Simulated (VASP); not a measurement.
BeS:

```xyz
2
Lattice="0.0000 2.3868 2.3868 2.3868 0.0000 2.3868 2.3868 2.3868 0.0000" Properties=species:S:1:pos:R:3 pbc="T T T"
Be    0.0000    0.0000    0.0000
S     2.3868    2.3868    2.3868
```

This cell differs from its parent crystal: strain +3.0%.

Base run:

| Property | Result |
| --- | --- |
| Program | VASP 6.6.1 |
| Functional | PBE |
| Potentials or basis | VASP PAW PBE potentials, release 64 (Be, S) |
| Cutoff | 600 eV |
| k mesh | 10 × 10 × 10 |
| Occupations | fermi-dirac, width 0.02 eV |
| Spin | no spin polarisation |

Its results: band gap on the k mesh 0.97 eV (least direct gap 3.74 eV); pressure -8.4 GPa.

Task: The run is repeated on the same cell with these changes: functional from PBE to r2SCAN; cutoff from 600 eV to 660 eV; occupations from fermi-dirac, width 0.02 eV to gaussian, width 0.01 eV. What comes out?

Result: Band gap on the k mesh 1.33 eV (least direct gap 4.18 eV); pressure -8.4 GPa.

Caveats: the cell stands under tension; the structure was generated, so it needn't be the stable form of BeS; the PAW data sets were made with another functional, which shifts forces and pressure a little (at least some runs).

A k mesh can miss the band edges.

Wall-clock times with 2 atoms in the input: PBE single point, 8 s; r2SCAN single point, 40 s. They ran on one MPI rank of Intel Xeon Platinum 8488C (Sapphire Rapids). Launch command: `mpirun -np 1 vasp_std > vasp.out`. This isn't a like-for-like benchmark. The hosts were shared with other jobs, which can slow a run.
